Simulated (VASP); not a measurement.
# NaI (rock salt type) in VASP: notebook

NaI (rock salt type) is run at these levels: r2SCAN, PBE; tasks: single point.

All numbers are computed with VASP 6.6.1; they aren't measurements. Logs are shortened: lines on timing, memory, paths and dates and some standing lists are left out, and cuts for length are marked.

### Step 1. The cell of the first run

It takes space group Fm-3m (No. 225, cubic). Conventional cell: a = 6.530 Å, b = 6.530 Å, c = 6.530 Å, α = 90.00°, β = 90.00°, γ = 90.00°. Within 4.3 Å of Na (site symmetry m-3m) lie 6 I at 3.27 Å. I (site symmetry m-3m) has 6 Na at 3.27 Å within 4.3 Å.

### Step 2. Single point, r2SCAN

POSCAR reads:

```
NaI
1.0
    0.0000000000      3.2650000000      3.2650000000
    3.2650000000      0.0000000000      3.2650000000
    3.2650000000      3.2650000000      0.0000000000
Na I
1 1
Direct
    0.0000000000      0.0000000000      0.0000000000
    0.5000000000      0.5000000000      0.5000000000
```

INCAR.step1 reads:

```
SYSTEM = NaI
ALGO = Normal
EDIFF = 1E-4
ENCUT = 520
GGA = PE
ISMEAR = -1
LASPH = .True.
LCHARG = .False.
LREAL = .False.
LWAVE = .True.
NBANDS = 14
NELM = 100
PREC = Accurate
SIGMA = 0.02
```

INCAR.step2 reads:

```
SYSTEM = NaI
ALGO = Normal
EDIFF = 1E-6
ENCUT = 520
ISIF = 2
ISMEAR = -1
ISTART = 1
LASPH = .True.
LCHARG = .False.
LMIXTAU = .True.
LREAL = .False.
LWAVE = .False.
METAGGA = R2SCAN
NBANDS = 14
NELM = 100
PREC = Accurate
SIGMA = 0.02
```

KPOINTS reads:

```
k-points
0
Gamma
  6 6 6
  0 0 0
```

Potentials or basis: VASP PAW PBE potentials, release 64 (Na_pv, I).

Command:

```
cat potpaw_PBE.64/Na_pv/POTCAR potpaw_PBE.64/I/POTCAR > POTCAR
cp INCAR.step1 INCAR
mpirun -np 1 vasp_std > vasp.out
cp INCAR.step2 INCAR
mpirun -np 1 vasp_std > vasp.out
```

OUTCAR:

```text
SYSTEM = NaI
   EDIFF = 1E-6
   ENCUT = 520
   ISIF = 2
   ISMEAR = -1
   ISTART = 1
   LASPH = .True.
   LREAL = .False.
   METAGGA = R2SCAN
   NELM = 100
   PREC = Accurate

 ion  position               nearest neighbor table
   1  0.000  0.000  0.000-
   2  0.500  0.500  0.500-

  LATTYP: Found a face centered cubic cell.
 ALAT       =     6.5300000000

  Lattice vectors:

 A1 = (   0.0000000000,   3.2650000000,   3.2650000000)
 A2 = (   3.2650000000,   0.0000000000,   3.2650000000)
 A3 = (   3.2650000000,   3.2650000000,   0.0000000000)

Analysis of symmetry for initial positions (statically):
=====================================================================
 Subroutine PRICEL returns:
 Original cell was already a primitive cell.

 Routine SETGRP: Setting up the symmetry group for a
 face centered cubic supercell.

 Subroutine GETGRP returns: Found 48 space group operations
 (whereof 48 operations were pure point group operations)
 out of a pool of 48 trial point group operations.

The static configuration has the point symmetry O_h .

Analysis of symmetry for dynamics (positions and initial velocities):
=====================================================================
 Subroutine PRICEL returns:
 Original cell was already a primitive cell.

 Routine SETGRP: Setting up the symmetry group for a
 face centered cubic supercell.

 Subroutine GETGRP returns: Found 48 space group operations
 (whereof 48 operations were pure point group operations)
 out of a pool of 48 trial point group operations.

The dynamic configuration has the point symmetry O_h .

 Subroutine INISYM returns: Found 48 space group operations
 (whereof 48 operations are pure point group operations),
 and found     1 'primitive' translations

----------------------------------------------------------------------------------------

                                     Primitive cell

  volume of cell :      69.6113

  direct lattice vectors                    reciprocal lattice vectors
     0.000000000  3.265000000  3.265000000    -0.153139357  0.153139357  0.153139357
     3.265000000  0.000000000  3.265000000     0.153139357 -0.153139357  0.153139357
     3.265000000  3.265000000  0.000000000     0.153139357  0.153139357 -0.153139357

  length of vectors
     4.617407281  4.617407281  4.617407281     0.265245147  0.265245147  0.265245147

  position of ions in fractional coordinates (direct lattice)
     0.000000000  0.000000000  0.000000000
     0.500000000  0.500000000  0.500000000

  ion indices of the primitive-cell ions
   primitive index   ion index
                 1           1
                 2           2

----------------------------------------------------------------------------------------

 KPOINTS: k-points

Automatic generation of k-mesh.
 Grid dimensions read from file:
 generate k-points for:    6    6    6

 Generating k-lattice:

  Cartesian coordinates                     Fractional coordinates (reciprocal lattice)
    -0.025523226  0.025523226  0.025523226     0.166666667  0.000000000  0.000000000
     0.025523226 -0.025523226  0.025523226     0.000000000  0.166666667  0.000000000
     0.025523226  0.025523226 -0.025523226     0.000000000  0.000000000  0.166666667

  Length of vectors
     0.044207524  0.044207524  0.044207524

  Shift w.r.t. Gamma in fractional coordinates (k-lattice)
     0.000000000  0.000000000  0.000000000

 Subroutine IBZKPT returns following result:
 ===========================================

 Found     16 irreducible k-points:

 Following reciprocal coordinates:
            Coordinates               Weight
  0.000000  0.000000  0.000000      1.000000
  0.166667  0.000000  0.000000      8.000000
  0.333333  0.000000  0.000000      8.000000
  0.500000  0.000000  0.000000      4.000000
  0.166667  0.166667  0.000000      6.000000
  0.333333  0.166667  0.000000     24.000000
[... 8 lines left out ...]
 -0.333333  0.333333  0.166667     24.000000
 -0.333333  0.500000  0.166667     12.000000
   k-points           NKPTS =     16   k-points in BZ     NKDIM =     16   number of bands    NBANDS=     14
   number of dos      NEDOS =    301   number of ions     NIONS =      2
   total plane-waves  NPLWV =  46656
   dimension x,y,z NGX =    36 NGY =   36 NGZ =   36
   dimension x,y,z NGXF=    72 NGYF=   72 NGZF=   72
   ions per type =               1   1
   NGX,Y,Z   is equivalent  to a cutoff of  12.96, 12.96, 12.96 a.u.
   NGXF,Y,Z  is equivalent  to a cutoff of  25.92, 25.92, 25.92 a.u.
 SYSTEM =  NaI
   PREC   = accura    normal or accurate (medium, high low for compatibility)
   ISTART =      1    job   : 0-new  1-cont  2-samecut
   ICHARG =      0    charge: 1-file 2-atom 10-const
   ISPIN  =      1    spin polarized calculation?
   LNONCOLLINEAR =      F non collinear calculations
   LSORBIT =      F    spin-orbit coupling
   LASPH  =      T    aspherical Exc in radial PAW
   ENCUT  =  520.0 eV  38.22 Ry    6.18 a.u.   8.59  8.59  8.59*2*pi/ulx,y,z
   NELM   =    100;   NELMIN=  2; NELMDL=  0     # of ELM steps
   EDIFF  = 0.1E-05   stopping-criterion for ELM
   LREAL  =      F    real-space projection
   EDIFFG = 0.1E-04   stopping-criterion for IOM
   NSW    =      0    number of steps for IOM
   IBRION =     -1    ionic relax: 0-MD 1-quasi-New 2-CG
   NFREE  =      0    steps in history (QN), initial steepest desc. (CG)
   ISIF   =      2    stress and relaxation
   ISYM   =      2    0-nonsym 1-usesym 2-fastsym
   POTIM  = 0.5000    time-step for ionic-motion
   TEBEG  =    0.0;   TEEND  =   0.0 temperature during run
   PSTRESS=    0.0 pullay stress
   NELECT =      14.0000    total number of electrons
   NUPDOWN=      -1.0000    fix difference up-down
   EMIN   =  10.00;   EMAX   =-10.00  energy-range for DOS
   EFERMI =   0.00;   METHOD = LEGACY
   ISMEAR =    -1;   SIGMA  =   0.02  broadening in eV -4-tet -1-fermi 0-gaus
   EFERMI_NEDOS =   21; number of points for ismear=-14 and -15
   IALGO  =     38    algorithm
   IMIX   =      4    mixing-type and parameters
     AMIX     =   0.40;   BMIX     =  1.00
     AMIX_MAG =   1.60;   BMIX_MAG =  1.00
  volume/ion in A,a.u.               =      34.81       234.88
  Fermi-wavevector in a.u.,A,eV,Ry     =   0.959160  1.812549 12.517192  0.919988
  Thomas-Fermi vector in A             =   2.088331
   LORBIT       =      0    0 simple, 1 ext, 2 COOP (PROOUT), +10 PAW based schemes
   METAGGA = R2SCAN    functional components
   LHFCALC =     F    Hartree Fock is set to
   AEXX    =    0.0000 exact exchange contribution
   IVDW    =     0    specifies the selected vdW correction
   LEPSILON=     F    determine dielectric tensor
   LRPA    =     F    only Hartree local field effects (RPA)
 non-spin polarized calculation
  energy-cutoff  :      520.00
  volume of cell :       69.61
 maximum number of plane-waves:      1895
 NGX is ok and might be reduce to    36

 number of electron      13.9999993 magnetization

 Free energy of the ion-electron system (eV)
  ---------------------------------------------------
  ext. energy  EPLUGINS =         0.00000000
  ---------------------------------------------------
  free energy    TOTEN  =       -31.08099614 eV

  energy without entropy =      -31.08099614  energy(sigma->0) =      -31.08099614

 E-fermi :   0.8094     XC(G=0):  -7.9561

 val. band max:        0.2994612826   @ k =   0.0000   0.0000   0.0000
 cond. band min:       4.6589417356   @ k =   0.0000   0.0000   0.0000
 fundamental gap:      4.3594804530
 Fermi energy:         0.8094024453

 k-point     1 :       0.0000    0.0000    0.0000
  band No.  band energies     occupation
      1     -22.9811      2.00000
      2     -22.9808      2.00000
      3     -22.9808      2.00000
      4     -10.9781      2.00000
      5       0.2995      2.00000
      6       0.2995      2.00000
      7       0.2995      2.00000
      8       4.6589      0.00000
      9       8.7733      0.00000
     10       8.7733      0.00000
     11       8.7733      0.00000
     12      10.5837      0.00000
     13      10.5837      0.00000
     14      11.3835      0.00000

 k-point     2 :       0.1667    0.0000    0.0000
  band No.  band energies     occupation
      1     -22.9820      2.00000
      2     -22.9811      2.00000
      3     -22.9809      2.00000
      4     -10.9053      2.00000
      5      -0.3787      2.00000
      6       0.2248      2.00000
      7       0.2248      2.00000
      8       5.4268      0.00000
      9       8.3026      0.00000
     10       8.9796      0.00000
     11       8.9797      0.00000
     12      10.1319      0.00000
     13      10.1319      0.00000
     14      11.9173      0.00000

 k-point     3 :       0.3333    0.0000    0.0000
  band No.  band energies     occupation
      1     -22.9842      2.00000
      2     -22.9813      2.00000
      3     -22.9810      2.00000
      4     -10.7516      2.00000
      5      -1.3784      2.00000
      6       0.0847      2.00000
      7       0.0847      2.00000
      8       6.0158      0.00000
      9       8.5967      0.00000
     10       8.5969      0.00000
     11       8.9652      0.00000
     12      11.1862      0.00000
     13      11.1862      0.00000
     14      11.2280      0.00000

 k-point     4 :       0.5000    0.0000    0.0000
  band No.  band energies     occupation
      1     -22.9853      2.00000
      2     -22.9813      2.00000
      3     -22.9811      2.00000
      4     -10.6701      2.00000
      5      -1.7922      2.00000
      6       0.0188      2.00000
      7       0.0188      2.00000
      8       5.9799      0.00000
      9       8.3458      0.00000
     10       8.3460      0.00000
     11       9.8725      0.00000
     12      11.2868      0.00000
     13      13.1460      0.00000
     14      13.1461      0.00000

 k-point     5 :       0.1667    0.1667    0.0000
  band No.  band energies     occupation
      1     -22.9819      2.00000
      2     -22.9813      2.00000
      3     -22.9812      2.00000
      4     -10.8824      2.00000
      5      -0.3718      2.00000
      6       0.0948      2.00000
      7       0.0948      2.00000
      8       5.7080      0.00000
      9       7.7684      0.00000
     10       8.9783      0.00000
     11       9.4146      0.00000
[... 140 lines left out ...]
 k-point    14 :       0.5000    0.3333    0.1667
  band No.  band energies     occupation
      1     -22.9840      2.00000
      2     -22.9824      2.00000
      3     -22.9815      2.00000
      4     -10.6580      2.00000
      5      -1.3102      2.00000
      6      -0.5830      2.00000
      7      -0.1925      2.00000
      8       6.9097      0.00000
      9       7.5624      0.00000
     10       7.9040      0.00000
     11       9.9597      0.00000
     12      11.0491      0.00000
     13      13.1760      0.00000
     14      13.8334      0.00000

 k-point    15 :      -0.3333    0.3333    0.1667
  band No.  band energies     occupation
      1     -22.9840      2.00000
      2     -22.9828      2.00000
      3     -22.9818      2.00000
      4     -10.6063      2.00000
      5      -1.3502      2.00000
      6      -0.8323      2.00000
      7      -0.3224      2.00000
      8       6.9983      0.00000
      9       7.5189      0.00000
     10       8.7373      0.00000
     11       9.4311      0.00000
     12      11.4017      0.00000
     13      12.8486      0.00000
     14      13.8235      0.00000

 k-point    16 :      -0.3333    0.5000    0.1667
  band No.  band energies     occupation
      1     -22.9837      2.00000
      2     -22.9828      2.00000
      3     -22.9824      2.00000
      4     -10.5863      2.00000
      5      -1.3195      2.00000
      6      -0.7693      2.00000
      7      -0.5447      2.00000
      8       6.3483      0.00000
      9       7.3163      0.00000
     10       9.4411      0.00000
     11       9.5999      0.00000
     12      12.7236      0.00000
     13      13.5136      0.00000
     14      13.5429      0.00000

------------------------ aborting loop because EDIFF is reached ----------------------------------------

  FORCE on cell =-STRESS in cart. coord.  units (eV):
  Direction    XX          YY          ZZ          XY          YZ          ZX
  --------------------------------------------------------------------------------------
  -------------------------------------------------------------------------------------
  Total       -0.2456220     -0.2456220     -0.2456220      0.0000000     -0.0000000      0.0000000
  in kB       -5.6532510     -5.6532510     -5.6532510      0.0000000     -0.0000000      0.0000000
  external PRESSURE =      -5.6532510 kB  Pullay stress =       0.0000000 kB

 VOLUME and BASIS-vectors are now :
 -----------------------------------------------------------------------------
  energy-cutoff  :      520.00
  volume of cell :       69.61
      direct lattice vectors                 reciprocal lattice vectors
     0.000000000  3.265000000  3.265000000    -0.153139357  0.153139357  0.153139357
     3.265000000  0.000000000  3.265000000     0.153139357 -0.153139357  0.153139357
     3.265000000  3.265000000  0.000000000     0.153139357  0.153139357 -0.153139357

 POSITION                                       TOTAL-FORCE (eV/Angst)
 -----------------------------------------------------------------------------------
      0.00000      0.00000      0.00000         0.000000     -0.000000      0.000000
      3.26500      3.26500      3.26500        -0.000000      0.000000     -0.000000
 -----------------------------------------------------------------------------------
    total drift:                                0.000000      0.000000      0.000000

  FREE ENERGIE OF THE ION-ELECTRON SYSTEM (eV)
  ---------------------------------------------------
  free  energy   TOTEN  =       -31.0809961386 eV

  energy  without entropy=      -31.0809961386  energy(sigma->0) =      -31.08099614
```

Wall time 28 s (1 thread of Intel Xeon 6975P-C (Granite Rapids), shared host); peak memory 0.21 GiB.

What came out:

| Property | Result |
| --- | --- |
| Free energy | -31.0810 eV |
| Pressure | -0.6 GPa |
| Band gap on the k mesh | 4.36 eV |

Caveat: the PAW data sets were made with another functional, which shifts forces and pressure a little; spin-orbit coupling is left out, which moves the levels of the heavy elements.

(Continued in part 2 of 2.)
